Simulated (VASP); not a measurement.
# BeAl2 (Fd-3m) in VASP: a series of runs

Aim: see how the results for BeAl2 move with the level of theory and the settings. Levels: LDA, PBE. Tasks: single point.

Everything below comes from runs of VASP 6.6.1. Logs are shortened: lines on timing, memory, paths and dates and some standing lists are left out, and cuts for length are marked.

**1. The cell of the first run**

It takes space group Fd-3m (No. 227, cubic). The conventional cell has a = 7.265 Å, b = 7.265 Å, c = 7.265 Å, α = 90.00°, β = 90.00°, γ = 90.00°. Within 4.0 Å of Be (site symmetry -43m) lie 12 Al at 3.01 Å and 4 Be at 3.15 Å. Within 3.4 Å of Al (site symmetry -3m) lie 6 Al at 2.57 Å and 6 Be at 3.01 Å.

**2. Single point, LDA**

The input, INCAR:

```
SYSTEM = BeAl2
  PREC = Accurate
  ENCUT = 600
  EDIFF = 1E-6
  ISMEAR = 0
  SIGMA = 0.1
  LREAL = .FALSE.
  LASPH = .TRUE.
  NELM = 120
  ALGO = Normal
  ISIF = 2
  LWAVE = .FALSE.
  LCHARG = .FALSE.
  GGA = CA
  NBANDS = 17
  GGA_COMPAT = .FALSE.
```

The input, KPOINTS:

```
regular mesh
0
G
  10 10 10
  0 0 0
```

The input, POSCAR:

```
BeAl2
1.0
    0.0000000000      3.6327401288      3.6327401288
    3.6327401288      0.0000000000      3.6327401288
    3.6327401288      3.6327401288      0.0000000000
Be Al
2 4
Direct
    0.5000000000      0.5000000000      0.5000000000
    0.7500000000      0.7500000000      0.7500000000
    0.1250000000      0.1250000000      0.1250000000
    0.6250000000      0.1250000000      0.1250000000
    0.1250000000      0.1250000000      0.6250000000
    0.1250000000      0.6250000000      0.1250000000
```

Potentials or basis: VASP PAW LDA potentials, release 64 (Be, Al).

Run with:

```bash
$ cat potpaw_LDA.64/Be/POTCAR potpaw_LDA.64/Al/POTCAR > POTCAR
$ mpirun -np 1 vasp_std > vasp.out
```

OUTCAR:

```text
SYSTEM = BeAl2
   PREC = Accurate
   ENCUT = 600
   EDIFF = 1E-6
   ISMEAR = 0
   LREAL = .FALSE.
   LASPH = .TRUE.
   NELM = 120
   ISIF = 2
   GGA = CA

 ion  position               nearest neighbor table
   1  0.500  0.500  0.500-
   2  0.750  0.750  0.750-
   3  0.125  0.125  0.125-   4 2.57   5 2.57   6 2.57   5 2.57   6 2.57   4 2.57
   4  0.625  0.125  0.125-   3 2.57   5 2.57   6 2.57   3 2.57   5 2.57   6 2.57
   5  0.125  0.125  0.625-   3 2.57   3 2.57   4 2.57   6 2.57   6 2.57   4 2.57
   6  0.125  0.625  0.125-   3 2.57   5 2.57   3 2.57   4 2.57   5 2.57   4 2.57

  LATTYP: Found a face centered cubic cell.
 ALAT       =     7.2654802576

  Lattice vectors:

 A1 = (   0.0000000000,   3.6327401288,   3.6327401288)
 A2 = (   3.6327401288,   0.0000000000,   3.6327401288)
 A3 = (   3.6327401288,   3.6327401288,   0.0000000000)

Analysis of symmetry for initial positions (statically):
=====================================================================
 Subroutine PRICEL returns:
 Original cell was already a primitive cell.

 Routine SETGRP: Setting up the symmetry group for a
 face centered cubic supercell.

 Subroutine GETGRP returns: Found 48 space group operations
 (whereof 24 operations were pure point group operations)
 out of a pool of 48 trial point group operations.

The static configuration has the point symmetry T_d .
 The point group associated with its full space group is O_h .

Analysis of symmetry for dynamics (positions and initial velocities):
=====================================================================
 Subroutine PRICEL returns:
 Original cell was already a primitive cell.

 Routine SETGRP: Setting up the symmetry group for a
 face centered cubic supercell.

 Subroutine GETGRP returns: Found 48 space group operations
 (whereof 24 operations were pure point group operations)
 out of a pool of 48 trial point group operations.

The dynamic configuration has the point symmetry T_d .
 The point group associated with its full space group is O_h .

 Subroutine INISYM returns: Found 48 space group operations
 (whereof 24 operations are pure point group operations),
 and found     1 'primitive' translations

----------------------------------------------------------------------------------------

                                     Primitive cell

  volume of cell :      95.8811

  direct lattice vectors                    reciprocal lattice vectors
     0.000000000  3.632740129  3.632740129    -0.137637151  0.137637151  0.137637151
     3.632740129  0.000000000  3.632740129     0.137637151 -0.137637151  0.137637151
     3.632740129  3.632740129  0.000000000     0.137637151  0.137637151 -0.137637151

  length of vectors
     5.137470359  5.137470359  5.137470359     0.238394538  0.238394538  0.238394538

  position of ions in fractional coordinates (direct lattice)
     0.500000000  0.500000000  0.500000000
     0.750000000  0.750000000  0.750000000
     0.125000000  0.125000000  0.125000000
     0.625000000  0.125000000  0.125000000
     0.125000000  0.125000000  0.625000000
     0.125000000  0.625000000  0.125000000

  ion indices of the primitive-cell ions
   primitive index   ion index
                 1           1
                 2           2
                 3           3
                 4           4
                 5           5
                 6           6

----------------------------------------------------------------------------------------

 KPOINTS: regular mesh

Automatic generation of k-mesh.
 Grid dimensions read from file:
 generate k-points for:   10   10   10

 Generating k-lattice:

  Cartesian coordinates                     Fractional coordinates (reciprocal lattice)
    -0.013763715  0.013763715  0.013763715     0.100000000  0.000000000  0.000000000
     0.013763715 -0.013763715  0.013763715     0.000000000  0.100000000  0.000000000
     0.013763715  0.013763715 -0.013763715     0.000000000  0.000000000  0.100000000

  Length of vectors
     0.023839454  0.023839454  0.023839454

  Shift w.r.t. Gamma in fractional coordinates (k-lattice)
     0.000000000  0.000000000  0.000000000

 Subroutine IBZKPT returns following result:
 ===========================================

 Found     47 irreducible k-points:

 Following reciprocal coordinates:
            Coordinates               Weight
  0.000000  0.000000  0.000000      1.000000
  0.100000  0.000000  0.000000      8.000000
  0.200000  0.000000  0.000000      8.000000
  0.300000  0.000000  0.000000      8.000000
  0.400000  0.000000  0.000000      8.000000
  0.500000  0.000000  0.000000      4.000000
[... 16 lines left out ...]
  0.300000  0.300000  0.000000      6.000000
  0.400000  0.300000  0.000000     24.000000
 [... further k-points ...]
   k-points           NKPTS =     47   k-points in BZ     NKDIM =     47   number of bands    NBANDS=     17
   number of dos      NEDOS =    301   number of ions     NIONS =      6
   total plane-waves  NPLWV =  74088
   dimension x,y,z NGX =    42 NGY =   42 NGZ =   42
   dimension x,y,z NGXF=    84 NGYF=   84 NGZF=   84
   ions per type =               2   4
   NGX,Y,Z   is equivalent  to a cutoff of  13.59, 13.59, 13.59 a.u.
   NGXF,Y,Z  is equivalent  to a cutoff of  27.18, 27.18, 27.18 a.u.
 SYSTEM =  BeAl2
   PREC   = accura    normal or accurate (medium, high low for compatibility)
   ISTART =      0    job   : 0-new  1-cont  2-samecut
   ICHARG =      2    charge: 1-file 2-atom 10-const
   ISPIN  =      1    spin polarized calculation?
   LNONCOLLINEAR =      F non collinear calculations
   LSORBIT =      F    spin-orbit coupling
   LASPH  =      T    aspherical Exc in radial PAW
   ENCUT  =  600.0 eV  44.10 Ry    6.64 a.u.  10.26 10.26 10.26*2*pi/ulx,y,z
   NELM   =    120;   NELMIN=  2; NELMDL= -5     # of ELM steps
   EDIFF  = 0.1E-05   stopping-criterion for ELM
   LREAL  =      F    real-space projection
   EDIFFG = 0.1E-04   stopping-criterion for IOM
   NSW    =      0    number of steps for IOM
   IBRION =     -1    ionic relax: 0-MD 1-quasi-New 2-CG
   NFREE  =      0    steps in history (QN), initial steepest desc. (CG)
   ISIF   =      2    stress and relaxation
   ISYM   =      2    0-nonsym 1-usesym 2-fastsym
   POTIM  = 0.5000    time-step for ionic-motion
   TEBEG  =    0.0;   TEEND  =   0.0 temperature during run
   PSTRESS=    0.0 pullay stress
   NELECT =      16.0000    total number of electrons
   NUPDOWN=      -1.0000    fix difference up-down
   EMIN   =  10.00;   EMAX   =-10.00  energy-range for DOS
   EFERMI =   0.00;   METHOD = LEGACY
   ISMEAR =     0;   SIGMA  =   0.10  broadening in eV -4-tet -1-fermi 0-gaus
   EFERMI_NEDOS =   21; number of points for ismear=-14 and -15
   IALGO  =     38    algorithm
   IMIX   =      4    mixing-type and parameters
     AMIX     =   0.40;   BMIX     =  1.00
     AMIX_MAG =   1.60;   BMIX_MAG =  1.00
  volume/ion in A,a.u.               =      15.98       107.84
  Fermi-wavevector in a.u.,A,eV,Ry     =   0.901302  1.703214 11.052637  0.812346
  Thomas-Fermi vector in A             =   2.024367
   LORBIT       =      0    0 simple, 1 ext, 2 COOP (PROOUT), +10 PAW based schemes
   GGA     = CA    functional components
   LHFCALC =     F    Hartree Fock is set to
   AEXX    =    0.0000 exact exchange contribution
   IVDW    =     0    specifies the selected vdW correction
   LEPSILON=     F    determine dielectric tensor
   LRPA    =     F    only Hartree local field effects (RPA)
 non-spin polarized calculation
 Gauss-broadening in eV      SIGMA  =   0.10
  energy-cutoff  :      600.00
  volume of cell :       95.88
 maximum number of plane-waves:      3250
 NGX is ok and might be reduce to    42

 number of electron      16.0000000 magnetization

 Free energy of the ion-electron system (eV)
  ---------------------------------------------------
  ext. energy  EPLUGINS =         0.00000000
  ---------------------------------------------------
  free energy    TOTEN  =       -21.21991531 eV

  energy without entropy =      -21.20638601  energy(sigma->0) =      -21.21315066

 E-fermi :   6.1062     XC(G=0):  -9.7916

 val. band max:        6.0695571876   @ k =  -0.2000   0.1000   0.0000
 cond. band min:       6.1232474338   @ k =   0.4000   0.2000   0.1000
 fundamental gap:      0.0536902463
 Fermi energy:         6.1061783957

 k-point     1 :       0.0000    0.0000    0.0000
  band No.  band energies     occupation
      1      -4.4311      2.00000
      2       1.5977      2.00000
      3       3.4721      2.00000
      4       3.4721      2.00000
      5       3.4721      2.00000
      6       4.1761      2.00000
[... 9 lines left out ...]
     16      13.5456      0.00000
     17      13.5456      0.00000

 k-point     2 :       0.1000    0.0000    0.0000
  band No.  band energies     occupation
      1      -4.3566      2.00000
      2       1.3336      2.00000
      3       2.6387      2.00000
      4       3.2713      2.00000
      5       3.2713      2.00000
      6       4.3717      2.00000
[... 9 lines left out ...]
     16      13.0162      0.00000
     17      13.3048      0.00000

 k-point     3 :       0.2000    0.0000    0.0000
  band No.  band energies     occupation
      1      -4.1359      2.00000
      2       0.5321      2.00000
      3       2.0523      2.00000
      4       3.0267      2.00000
      5       3.0267      2.00000
      6       4.6115      2.00000
[... 9 lines left out ...]
     16      11.9203      0.00000
     17      12.4250      0.00000

 k-point     4 :       0.3000    0.0000    0.0000
  band No.  band energies     occupation
      1      -3.7815      2.00000
      2      -0.4447      2.00000
      3       1.7724      2.00000
      4       2.9019      2.00000
      5       2.9019      2.00000
      6       4.0331      2.00000
[... 9 lines left out ...]
     16      10.7782      0.00000
     17      11.2134      0.00000

 k-point     5 :       0.4000    0.0000    0.0000
  band No.  band energies     occupation
      1      -3.3413      2.00000
      2      -1.2965      2.00000
      3       1.6238      2.00000
      4       2.9081      2.00000
      5       2.9081      2.00000
      6       3.5695      2.00000
[... 9 lines left out ...]
     16      11.1834      0.00000
     17      11.7081      0.00000

 k-point     6 :       0.5000    0.0000    0.0000
  band No.  band energies     occupation
      1      -3.0616      2.00000
      2      -1.7172      2.00000
      3       1.5754      2.00000
      4       2.9661      2.00000
      5       2.9661      2.00000
      6       3.3570      2.00000
[... 9 lines left out ...]
     16      11.6936      0.00000
     17      12.6398      0.00000
[... 281 lines left out ...]
 k-point    21 :      -0.3000    0.2000    0.0000
  band No.  band energies     occupation
      1      -3.2387      2.00000
      2      -0.9261      2.00000
      3       0.3298      2.00000
      4       2.3999      2.00000
      5       2.5118      2.00000
      6       4.5357      2.00000
[... 9 lines left out ...]
     16      11.2822      0.00000
     17      12.0902      0.00000

 k-point    22 :      -0.2000    0.2000    0.0000
  band No.  band energies     occupation
      1      -3.6580      2.00000
      2      -0.2320      2.00000
      3       0.6358      2.00000
      4       2.5982      2.00000
      5       3.0577      2.00000
      6       4.2913      2.00000
[... 9 lines left out ...]
     16      11.2327      0.00000
     17      12.0493      0.00000

 k-point    23 :       0.3000    0.3000    0.0000
  band No.  band energies     occupation
      1      -3.5460      2.00000
      2      -0.1818      2.00000
      3       1.5853      2.00000
      4       1.5853      2.00000
      5       1.8352      2.00000
      6       2.4092      2.00000
[... 9 lines left out ...]
     16      11.4731      0.00000
     17      11.4931      0.00000

 k-point    24 :       0.4000    0.3000    0.0000
  band No.  band energies     occupation
      1      -3.1924      2.00000
      2      -0.7078      2.00000
      3       0.8351      2.00000
      4       1.4534      2.00000
      5       1.9332      2.00000
      6       2.6110      2.00000
[... 9 lines left out ...]
     16      10.0479      0.00000
     17      11.3767      0.00000

 [... further k-points ...]

------------------------ aborting loop because EDIFF is reached ----------------------------------------

  FORCE on cell =-STRESS in cart. coord.  units (eV):
  Direction    XX          YY          ZZ          XY          YZ          ZX
  --------------------------------------------------------------------------------------
  -------------------------------------------------------------------------------------
  Total       -1.7656210     -1.7656210     -1.7656210      0.0000000     -0.0000000      0.0000000
  in kB      -29.5036046    -29.5036046    -29.5036046      0.0000000     -0.0000000      0.0000000
  external PRESSURE =     -29.5036046 kB  Pullay stress =       0.0000000 kB

 VOLUME and BASIS-vectors are now :
 -----------------------------------------------------------------------------
  energy-cutoff  :      600.00
  volume of cell :       95.88
      direct lattice vectors                 reciprocal lattice vectors
     0.000000000  3.632740129  3.632740129    -0.137637151  0.137637151  0.137637151
     3.632740129  0.000000000  3.632740129     0.137637151 -0.137637151  0.137637151
     3.632740129  3.632740129  0.000000000     0.137637151  0.137637151 -0.137637151

 POSITION                                       TOTAL-FORCE (eV/Angst)
 -----------------------------------------------------------------------------------
      3.63274      3.63274      3.63274         0.000000      0.000000     -0.000000
      5.44911      5.44911      5.44911        -0.000000     -0.000000      0.000000
      0.90819      0.90819      0.90819        -0.000000     -0.000000      0.000000
      0.90819      2.72456      2.72456        -0.000000      0.000000      0.000000
      2.72456      2.72456      0.90819        -0.000000     -0.000000      0.000000
      2.72456      0.90819      2.72456        -0.000000      0.000000      0.000000
 -----------------------------------------------------------------------------------
    total drift:                               -0.000000     -0.000000      0.000000

  FREE ENERGIE OF THE ION-ELECTRON SYSTEM (eV)
  ---------------------------------------------------
  free  energy   TOTEN  =       -21.2199153060 eV

  energy  without entropy=      -21.2063860110  energy(sigma->0) =      -21.21315066
```

It took 98 s on 1 thread of Intel Xeon (Emerald Rapids), shared host; peak memory 0.25 GiB.

Results:

| Quantity | Value |
| --- | --- |
| Free energy | -21.2199 eV |
| Pressure | -3.0 GPa |
| Band gap on the k mesh | zero (bands 8 and 9 overlap by 3.81 eV) |

Levels at points of the mesh, in eV from the Fermi level:
```tsv
k point	band 5	band 6	band 7	band 8	band 9	band 10	band 11	band 12
(0.00, 0.00, 0.00)	-2.63	-1.93	-1.93	-1.93	-1.85	0.33	0.33	0.33
(0.50, 0.00, 0.00)	-3.14	-2.75	-2.75	-1.39	1.04	2.06	2.06	2.53
(0.50, 0.50, 0.00)	-4.54	-4.54	1.95	1.95	2.12	2.12	3.00	3.00
```

**3. Single point, PBE**

This run uses another cell than the first one, of 12.66 Å³/atom.

The input, INCAR:

```
SYSTEM = BeAl2
PREC     = Accurate       ! precision mode
ENCUT    = 600            ! plane-wave cutoff, eV
EDIFF    = 1E-6           ! SCF threshold, eV
ISMEAR   = 0              ! smearing method
SIGMA    = 0.1            ! smearing width, eV
LREAL    = .FALSE.        ! projectors in reciprocal space
LASPH    = .TRUE.         ! aspherical terms in the spheres
NELM     = 120            ! most SCF steps
ALGO     = Normal         ! electronic algorithm
ISIF     = 2              ! what is computed and relaxed
LWAVE    = .FALSE.        ! write WAVECAR
LCHARG   = .TRUE.         ! write CHGCAR
GGA      = PE             ! functional
LELF     = .TRUE.         ! ELF
LVHAR    = .TRUE.       
NBANDS   = 17             ! bands
GGA_COMPAT= .FALSE.
```

The input, KPOINTS:

```
regular mesh
0
G
  6 6 6
  0 0 0
```

The input, POSCAR:

```
BeAl2
1.0
    0.0000000000      3.3614055580      3.3614055580
    3.3614055580      0.0000000000      3.3614055580
    3.3614055580      3.3614055580      0.0000000000
Be Al
2 4
Direct
    0.0000000000      0.0000000000      0.0000000000
    0.2500000000      0.2500000000      0.2500000000
    0.6250000000      0.6250000000      0.6250000000
    0.1250000000      0.6250000000      0.6250000000
    0.6250000000      0.6250000000      0.1250000000
    0.6250000000      0.1250000000      0.6250000000
```

Potentials or basis: VASP PAW PBE potentials, release 64 (Be, Al).

Run with:

```bash
$ cat potpaw_PBE.64/Be/POTCAR potpaw_PBE.64/Al/POTCAR > POTCAR
$ mpirun -np 1 vasp_std > vasp.out
```

Run time: 40 s. Hardware: 1 thread of Intel Xeon (Emerald Rapids), shared host; peak memory 0.23 GiB.

It converged, with:

```yaml
Free_energy: -17.3611 eV
Pressure: 26.6 GPa
Band_gap_on_the_k_mesh: zero (bands 8 and 9 overlap by 3.99 eV)
```

Levels at points of the mesh, in eV from the Fermi level:
```
           k point  band 4  band 5  band 6  band 7  band 8  band 9  band 10  band 11  band 12  band 13
(0.00, 0.00, 0.00)   -3.17   -3.17   -1.94   -1.93   -1.93   -1.93     0.29     0.29     0.29     0.60
(0.50, 0.00, 0.00)   -3.41   -3.41   -3.37   -3.37   -1.55    1.02     2.35     2.35     3.15     3.15
(0.50, 0.50, 0.00)   -5.70   -5.30   -5.30    2.06    2.06    2.55     2.55     3.46     3.46     5.05
```

Caveat: the cell stands under pressure.

The gap in the log of VASP goes by the Fermi energy; the results here count the filled bands.